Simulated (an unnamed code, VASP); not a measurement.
Two plane-wave programs on Ge

The input INCAR:

```
SYSTEM = Ge
PREC = Accurate
ENCUT = 520
EDIFF = 1E-6
ISMEAR = -1
SIGMA = 0.02
LREAL = .False.
LASPH = .True.
NELM = 100
ALGO = Normal
ISIF = 2
LWAVE = .False.
LCHARG = .False.
GGA = PE
NBANDS = 36
```

KPOINTS

```
Automatic mesh
0
Gamma
  12 12 4
  0 0 0
```

Contents of POSCAR:

```
Ge
1.0
    3.9976152111      0.0000000000      0.0000000000
   -1.9988076055      3.4620363274      0.0000000000
    0.0000000000      0.0000000000      6.6587477105
Ge
4
Direct
    0.3333333333      0.6666666667      0.0008753952
    0.6666666667      0.3333333333      0.5008753952
    0.3333333333      0.6666666667      0.3741246048
    0.6666666667      0.3333333333      0.8741246048
```

Input for the unnamed code:

```yaml
crystal:
  lattice:
    - [3.9976152111, 0.0, 0.0]
    - [-1.9988076055, 3.4620363274, 0.0]
    - [0.0, 0.0, 6.6587477105]
  atoms:
    - { symbol: Ge, position: [0.3333333333, 0.6666666667, 0.0008753952] }
    - { symbol: Ge, position: [0.6666666667, 0.3333333333, 0.5008753952] }
    - { symbol: Ge, position: [0.3333333333, 0.6666666667, 0.3741246048] }
    - { symbol: Ge, position: [0.6666666667, 0.3333333333, 0.8741246048] }
kpoints:
  mp_grid: { grid: [12, 12, 4] }
  band_path:
    path:
      - [0.0, 0.0, 0.0]
      - [0.5, 0.0, 0.0]
      - [0.3333333333, 0.3333333333, 0.0]
      - [0.0, 0.0, 0.5]
      - [0.5, 0.0, 0.5]
      - [0.3333333333, 0.3333333333, 0.5]
      - [0.0, 0.0, -0.030843]
      - [-0.001302, 0.000651, 0.11849]
    npoints: 1
hamiltonian:
  xc: pbe
scf:
  occupations: { method: fermi_dirac, width: 0.02 }
  n_extra_bands: 5
output:
  forces: true
  stress: true
  eigenvalues: true
```

Change from the starting cell: uniaxial_z strain +1.0%.

Alike in both runs: task single point; functional PBE; k mesh 12 × 12 × 4; occupations fermi-dirac, width 0.02 eV; no spin polarisation.

|  | VASP | unnamed code |
| --- | --- | --- |
| version | VASP 6.6.1 | unnamed code |
| potentials or method | VASP PAW PBE potentials, release 64 (Ge_d) | plane waves, PAW |
| plane-wave cutoff (eV) | 520 | 420 |
| valence electrons in the cell | 56 | 56 |

|  | VASP | unnamed code | unnamed code less VASP |
| --- | --- | --- | --- |
| pressure (GPa) | 2.2 | 2.3 | +0.11 |
| traceless stress, the component that is largest in VASP (GPa) | -0.91 | -0.91 | +0.002 |
| rms of the force components (eV/Å) | 0.014 | 0.015 | +0.0008 |

Atom by atom the forces differ by 0.001 eV/Å (rms over components). With one functional, cell and mesh, what is left measures potentials, basis and numerics.

Time and hardware:

|  | unnamed code | VASP |
| --- | --- | --- |
| wall time | 3.1 s | not given |
| run on | 2 threads | 1 core |
| processor | AMD EPYC 7R13 (Zen 3) | Intel Xeon 6975P-C (Granite Rapids) |
| launch command | `dft run input.yaml --threads 2 --pin off --max-ram 20275MiB --backend cpu --events-out ev --progress --plain --runs-dir out` | `mpirun -np 1 vasp_std > vasp.out` |

Each time is that of a single run on a host shared with other jobs, which can slow it. A run may also have computed things that aren't shown. The unnamed code was a development build. These times show the scale of the cost.
